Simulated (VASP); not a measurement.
Set up this calculation in VASP 6.6.1, as the native input.

| Property | Result |
| --- | --- |
| Task | single point |
| Functional | PBE |
| Potentials or basis | VASP PAW PBE potentials, release 64 (Ba_sv, Ti_sv, O) |
| Cutoff | 520 eV |
| k mesh | 6 × 6 × 3 |
| Occupations | gaussian, width 0.0142 eV |
| Spin | no spin polarisation |
| Dipole correction | no |
| k mesh for the DOS | 9 × 9 × 5 |
| Occupations for the DOS | tetrahedron |
| Further INCAR settings | ALGO = Normal; EDIFF = 1e-06 |

BaTiO3:

```xyz
10
Lattice="4.0674 0.0000 0.0000 0.0114 4.0674 0.0000 0.0227 0.0227 8.1348" Properties=species:S:1:pos:R:3 pbc="T T T"
Ba    0.0000    0.0000    0.0000
Ba    0.0114    0.0113    4.0674
Ti    1.9960    1.9904    1.9849
Ti    2.0073    2.0017    6.0523
O     2.0869    2.0811    0.0793
O     2.0983    2.0924    4.1467
O     0.0909    2.0867    2.0809
O     0.1023    2.0980    6.1483
O     2.0869    0.0851    2.0809
O     2.0983    0.0964    6.1483
```

The input as run:

POSCAR

```
BaTiO3
1.0
    4.0674141500      0.0000000000      0.0000000000
    0.0113582000      4.0673938300      0.0000000000
    0.0227164000      0.0226554400      8.1347673500
Ba Ti O
2 2 6
Direct
    0.0000000000      0.0000000000      0.0000000000
    0.0000000000      0.0000000000      0.5000000000
    0.4880000000      0.4880000000      0.2440000000
    0.4880000000      0.4880000000      0.7440000000
    0.5116000000      0.5116000000      0.0097500000
    0.5116000000      0.5116000000      0.5097500000
    0.0195000000      0.5116000000      0.2558000000
    0.0195000000      0.5116000000      0.7558000000
    0.5116000000      0.0195000000      0.2558000000
    0.5116000000      0.0195000000      0.7558000000
```

INCAR.step1

```
SYSTEM = BaTiO3
ALGO = Normal ; EDIFF = 1E-6
ENCUT = 520 ; GGA = PE
ISIF = 2 ; ISMEAR = 0
LASPH = .TRUE. ; LCHARG = .TRUE.
LMAXMIX = 4 ; LREAL = .FALSE.
LWAVE = .FALSE. ; NBANDS = 51
NELM = 100 ; PREC = Accurate
SIGMA = 0.0142
```

KPOINTS.step1

```
k-points
0
G
  6 6 3
  0 0 0
```

INCAR.step2

```
SYSTEM = BaTiO3
ALGO = Normal ; EDIFF = 1E-6
ENCUT = 520 ; GGA = PE
ICHARG = 11 ; ISIF = 2
ISMEAR = -5 ; LASPH = .TRUE.
LCHARG = .FALSE. ; LMAXMIX = 4
LORBIT = 11 ; LREAL = .FALSE.
LWAVE = .FALSE. ; NEDOS = 2001
NELM = 100 ; PREC = Accurate
SIGMA = 0.0142
```

KPOINTS.step2

```
k-points
0
G
  9 9 5
  0 0 0
```

Potentials or basis: VASP PAW PBE potentials, release 64 (Ba_sv, Ti_sv, O).

Run with:

```sh
$ cat potpaw_PBE.64/Ba_sv/POTCAR potpaw_PBE.64/Ti_sv/POTCAR potpaw_PBE.64/O/POTCAR > POTCAR
$ cp INCAR.step1 INCAR
$ cp KPOINTS.step1 KPOINTS
$ mpirun -np 1 vasp_std > vasp.out
$ cp INCAR.step2 INCAR
$ cp KPOINTS.step2 KPOINTS
$ mpirun -np 1 vasp_std > vasp.out
```

It gave:

```
Valence electrons inside the program's atomic spheres : Ba 7.95; Ti 10.19; O 5.01
```

Wall time 5.6 min on 1 thread of Intel(R) Xeon(R) 6975P-C (Granite Rapids), with other jobs on the host, peak memory 0.66 GiB.
